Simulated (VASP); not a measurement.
CoO, 4 atoms in the cell. Symmetry: P6_3mc, No. 186, hexagonal system. Conventional cell: a = 3.244 Å, b = 3.244 Å, c = 5.203 Å, α = 90.00°, β = 90.00°, γ = 120.00°. Within 2.6 Å of Co (site symmetry 3m) lie 4 O at 1.97 to 1.98 Å. O (site symmetry 3m) has 4 Co at 1.97 to 1.98 Å within 2.6 Å. 

| Property | Result |
| --- | --- |
| Program | VASP 6.6.1 |
| Task | single point |
| Functional | r2SCAN |
| Potentials or basis | VASP PAW PBE potentials, release 64 (Co, O) |
| Cutoff | 660 eV |
| k mesh | 8 × 8 × 5 |
| Occupations | fermi-dirac, width 0.1 eV |
| Spin | collinear spin, antiferromagnetic start |
| Starting moments | [3.0, -3.0, 0.0, 0.0] μB |
| Hubbard terms | Co d U = 1.98 eV |
| Dipole correction | no |
| Further INCAR settings | ALGO = Normal; EDIFF = 1e-06; NBANDS = 27 |

Potentials or basis: VASP PAW PBE potentials, release 64 (Co, O).

The run is started by

```bash
$ cat potpaw_PBE.64/Co/POTCAR potpaw_PBE.64/O/POTCAR > POTCAR
$ cp INCAR.step1 INCAR
$ mpirun -np 1 vasp_std > vasp.out
$ cp INCAR.step2 INCAR
$ mpirun -np 1 vasp_std > vasp.out
```

Hardware: 1 thread of Oxide Virtual Turin-like Processor, on a shared host.

Task: How long does it take, and how much memory?

Result: It took 9.4 min on 1 thread of Oxide Virtual Turin-like Processor, with other jobs on the host, peak memory 0.25 GiB. Counts: k points 30.
